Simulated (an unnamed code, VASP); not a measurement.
# One calculation of Al2Pt, two programs

```
CELL_PARAMETERS angstrom
0.00000 2.97353 2.97353
2.97353 0.00000 2.97353
2.97353 2.97353 0.00000
ATOMIC_POSITIONS crystal
Al 0.25000 0.25000 0.25000
Al 0.75000 0.75000 0.75000
Pt 0.00000 0.00000 0.00000
```

Alike in both runs: task single point; functional PBE; k mesh 11 × 11 × 11; occupations fermi-dirac, width 0.05 eV; no spin polarisation.

```csv
,VASP,unnamed code
version,VASP 6.6.1,unnamed code
potentials or method,"VASP PAW PBE potentials, release 64 (Al, Pt), cutoff 500 eV","all-electron LAPW, scalar-relativistic"
```

The unnamed code gave:

* pressure (GPa): 0.0

Q: Estimate VASP's values.

A: Pressure (GPa): -0.2.

The unnamed code ran all-electron here, and VASP with PAW potentials.

Neither program's run includes spin-orbit coupling.

How long it took:

- unnamed code: 14 s of wall time on 2 threads of an Intel Xeon Platinum 8259CL (Skylake/Cascade Lake), started by `dft run input.yaml --threads 2 --pin off --max-ram 5120MiB --backend cpu --events-out ev --progress --plain --runs-dir out`.

Each run was timed once on a host shared with other jobs, which can slow it. A time includes anything else that the run computed. The unnamed code was a development build. These times show the scale of the cost.
